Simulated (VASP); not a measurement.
## Hf7GeO15 (a cell with a defect): single point with PBE0

The system is Hf7GeO15 (a cell with a defect).

```
Hf Ge O
1.0
    -0.89291    5.21249    5.27760
     4.26871    0.00000    5.27256
     5.16162    5.21249   -0.00503
Hf Ge O
7 1 15
Direct
  0.45095 0.27116 0.00011
  0.96186 0.75935 0.50268
  0.01551 0.77619 0.95080
  0.51643 0.29698 0.43731
  0.07772 0.20685 0.49194
  0.55893 0.73361 0.99532
  0.99190 0.22175 0.05441
  0.45777 0.71880 0.56691
  0.14853 0.83593 0.60492
  0.62223 0.35121 0.11661
  0.11924 0.40726 0.14814
  0.70383 0.68153 0.60436
  0.35264 0.68571 0.88142
  0.85856 0.15528 0.40686
  0.40406 0.05581 0.41929
  0.89470 0.58677 0.88269
  0.30569 0.04054 0.03509
  0.02014 0.14935 0.79825
  0.52547 0.63698 0.31284
  0.19520 0.46653 0.45429
  0.69639 0.97772 0.93244
  0.46941 0.39853 0.68715
  0.95176 0.88285 0.19871
```

```
Program                            : VASP 6.6.1
Task                               : single point
Functional                         : PBE0
Potentials or basis                : VASP PAW PBE potentials, release 64 (Hf_pv, Ge_d, O)
Cutoff                             : 520 eV
k mesh                             : 1 × 1 × 1
Occupations                        : fermi-dirac, width 0.01 eV
Spin                               : no spin polarisation
Dipole correction                  : no
Grid for exact exchange (PRECFOCK) : Fast
Charge                             : 2
Further INCAR settings             : ALGO = Normal; EDIFF = 1e-06; NBANDS = 104; NELECT = 172.0
Share of exact exchange            : 0.25
```

- Largest force: 0.610 eV/Å

Forces on the atoms (eV/Å):
```
Hf  -0.248 -0.104 -0.071
Hf  -0.246  0.018 -0.013
Hf   0.119 -0.024  0.111
Hf   0.237 -0.413  0.382
Hf  -0.119  0.366  0.105
Hf   0.211  0.188  0.011
Hf  -0.235 -0.039 -0.054
Ge  -0.071  0.052 -0.072
O    0.080 -0.007  0.099
O    0.225 -0.037 -0.018
O   -0.170  0.005 -0.010
O    0.049 -0.272  0.108
O   -0.145 -0.052 -0.046
O   -0.130  0.012 -0.055
O    0.183  0.053 -0.220
O    0.167  0.091 -0.064
O    0.017 -0.034  0.129
O   -0.105  0.008 -0.088
O   -0.011  0.077 -0.176
O    0.079  0.015 -0.141
O    0.072  0.025 -0.229
O    0.081 -0.030  0.142
O   -0.039  0.101  0.168
```

Levels at points of the mesh, in eV from the Fermi level:
```tsv
k point	band 84	band 85	band 86	band 87	band 88	band 89
(0.00, 0.00, 0.00)	-0.52	-0.45	-0.27	5.71	6.67	6.88
```

Wall time 3.5 min on 1 thread of Intel(R) Xeon(R) Platinum 8375C CPU @ 2.90GHz (Ice Lake) (shared host), peak memory 0.45 GiB.

Caveat: the k points lie up to 1.11 Å⁻¹ apart, too coarse for converged energies, forces and pressures; the cell carries a net charge on a neutralising background, which shifts energy and pressure; the cell is charged against a uniform background, so pressure and absolute levels hang on convention; the PAW data sets were made with another functional, which shifts forces and pressure a little; spin-orbit coupling is left out, which moves the levels of the heavy elements.
